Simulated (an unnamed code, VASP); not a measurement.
**One calculation of B, two programs**

Contents of INCAR:

```
SYSTEM = B
PREC = Accurate
ENCUT = 520
EDIFF = 1E-6
ISMEAR = -1
SIGMA = 0.1
LREAL = .FALSE.
LASPH = .TRUE.
NELM = 80
ALGO = Normal
ISIF = 2
LWAVE = .FALSE.
LCHARG = .TRUE.
LELF = .TRUE.
LVHAR = .TRUE.
NBANDS = 10
```

File KPOINTS:

```
regular mesh
0
G
  22 22 13
  0 0 0
```

POSCAR

```
B
1.0
   -2.3948923326      2.5753186833      0.7755261590
    2.5753186833     -2.3948923326      0.7755261590
    1.9130602209      1.9130602209     -0.4450749672
B
2
Direct
    0.0679677043      0.9320322957      0.0000000000
    0.6820322957      0.3179677043      0.5000000000
```

Input for the unnamed code:

```yaml
crystal:
  lattice:
    - [-2.3948923326, 2.5753186833, 0.775526159]
    - [2.5753186833, -2.3948923326, 0.775526159]
    - [1.9130602209, 1.9130602209, -0.4450749672]
  atoms:
    - { symbol: B, position: [0.0679677043, 0.9320322957, 0.0] }
    - { symbol: B, position: [0.6820322957, 0.3179677043, 0.5] }
hamiltonian:
  xc: lda
  pseudopotentials:
    kind: paw
    paw:
      B: "pseudopotentials/B.paw"
basis:
  ecutwfc: 420
  fft_grid_basis: typed
kpoints:
  mp_grid: { grid: [22, 22, 13], shift: [0, 0, 0] }
magnetization:
  spin_polarized: false
scf:
  occupations: { method: fermi_dirac, width: 0.1 }
  lower_state_search: "off"
output:
  stress: true
  write_density: true
  write_potential: true
  elf: true
  volumetric_format: npy
```

Alike in both runs: task single point; functional LDA; k mesh 22 × 22 × 13; occupations fermi-dirac, width 0.1 eV; no spin polarisation.

|  | VASP | unnamed code |
| --- | --- | --- |
| version | VASP 6.6.1 | unnamed code |
| potentials or method | VASP PAW LDA potentials, release 64 (B), cutoff 520 eV | plane waves (420 eV) with PAW, scalar-relativistic |
| valence electrons in the cell | 6 | 6 |

|  | VASP | unnamed code | unnamed code less VASP |
| --- | --- | --- | --- |
| pressure (GPa) | 19.9 | 19.7 | -0.18 |
| traceless stress, the component that is largest in VASP (GPa) | 16.41 | 16.39 | -0.023 |

LDA's correlation is that of Perdew and Zunger in VASP and of Perdew and Wang (1992) in the unnamed code. The unnamed code's warnings: structure snapped to symmetry.

Cost of the runs:

- unnamed code: 6.2 s of wall time on 2 threads of an Arm Neoverse V1.

Each time is that of a single run on a shared host, so it is rough. A run may also have computed things that aren't shown. The unnamed code was a development build. These times show the scale of the cost.
